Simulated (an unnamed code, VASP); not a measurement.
Given: the input of a run of VASP 6.6.1 on I.

File POSCAR:

```
I
1.0
    0.0000000000      2.3656004428      3.9098401324
    2.1922454667      0.0000000000      3.9098401324
    2.1922454667      2.3656004428      0.0000000000
I
1
Direct
    0.0000000000      0.0000000000      0.0000000000
```

The input INCAR.step1:

```
SYSTEM = I
PREC     = Accurate       ! precision mode
ENCUT    = 520            ! plane-wave cutoff, eV
EDIFF    = 1E-5           ! SCF threshold, eV
ISMEAR   = -1             ! smearing method
SIGMA    = 0.05           ! smearing width, eV
LREAL    = .False.        ! projectors in reciprocal space
LASPH    = .True.         ! aspherical terms in the spheres
NELM     = 150            ! most SCF steps
ALGO     = Normal         ! electronic algorithm
ISIF     = 2              ! what is computed and relaxed
LWAVE    = .True.         ! write WAVECAR
LCHARG   = .False.        ! write CHGCAR
MAGMOM   = 0 0 0          ! initial moments
LORBIT   = 11             ! projections on sites
LSORBIT  = .True.         ! spin-orbit coupling
GGA_COMPAT= .False.      
LORBMOM  = .True.       
GGA      = PE             ! functional
NBANDS   = 18             ! bands
```

The input INCAR.step2:

```
SYSTEM = I
PREC     = Accurate       ! precision mode
ENCUT    = 520            ! plane-wave cutoff, eV
EDIFF    = 1E-7           ! SCF threshold, eV
ISMEAR   = -1             ! smearing method
SIGMA    = 0.05           ! smearing width, eV
LREAL    = .False.        ! projectors in reciprocal space
LASPH    = .True.         ! aspherical terms in the spheres
NELM     = 150            ! most SCF steps
ALGO     = Normal         ! electronic algorithm
ISIF     = 2              ! what is computed and relaxed
LWAVE    = .False.        ! write WAVECAR
LCHARG   = .False.        ! write CHGCAR
MAGMOM   = 0 0 0          ! initial moments
LORBIT   = 11             ! projections on sites
LSORBIT  = .True.         ! spin-orbit coupling
GGA_COMPAT= .False.      
LORBMOM  = .True.       
GGA      = PE             ! functional
LHFCALC  = .True.         ! exact exchange
AEXX     = 0.25           ! exact-exchange fraction
PRECFOCK = Normal       
ISTART   = 1            
NBANDS   = 18             ! bands
```

KPOINTS

```
regular mesh
0
Gamma
  4 4 4
  0 0 0
```

Potentials or basis: VASP PAW PBE potentials, release 64 (I).

Run with:

```console
$ cat potpaw_PBE.64/I/POTCAR > POTCAR
$ cp INCAR.step1 INCAR
$ mpirun -np 1 vasp_ncl > vasp.out
$ cp INCAR.step2 INCAR
$ mpirun -np 1 vasp_ncl > vasp.out
```

Set up the same calculation for the unnamed code. Potentials there: unnamed-code PAW.

As run (the cutoff follows the program's own potentials):

File input.yaml:

```yaml
crystal:
  lattice:
    - [0.0, 2.3656004428, 3.9098401324]
    - [2.1922454667, 0.0, 3.9098401324]
    - [2.1922454667, 2.3656004428, 0.0]
  atoms:
    - { symbol: I, position: [0.0, 0.0, 0.0] }
hamiltonian:
  xc: pbe0
  pseudopotentials: { kind: paw_fr }
magnetization:
  noncollinear: true
  spin_orbit: true
kpoints:
  mp_grid: { grid: [4, 4, 4] }
scf:
  occupations: { method: fermi_dirac, width: 0.05 }
output:
  forces: true
  stress: true
  eigenvalues: true
```

Potentials or basis: unnamed-code PAW.

Run with:

```sh
$ dft run input.yaml --threads 2 --pin off --max-ram 5632MiB --backend cpu --events-out ev --progress --plain --runs-dir out
```

Both were run:

|  | VASP | unnamed code | unnamed code less VASP |
| --- | --- | --- | --- |
| pressure (GPa) | -2.5 | -2.2 | +0.29 |
| traceless stress, the component that is largest in VASP (GPa) | 2.89 | 2.70 | -0.198 |

VASP's potentials hold 7 valence electrons a cell and the unnamed code's 17, so a difference there can come from the potentials and not from the codes.

The k mesh is coarse, so the values compare programs but aren't converged.

Cost of the runs:

- unnamed code: 64 s of wall time on 2 threads of an Intel Xeon at 2.7 GHz, started by `dft run input.yaml --threads 2 --pin off --max-ram 5632MiB --backend cpu --events-out ev --progress --plain --runs-dir out`.

Each time is that of a single run on a host shared with other jobs, which can slow it. A run may also have computed things that aren't shown. The unnamed code was a development build.
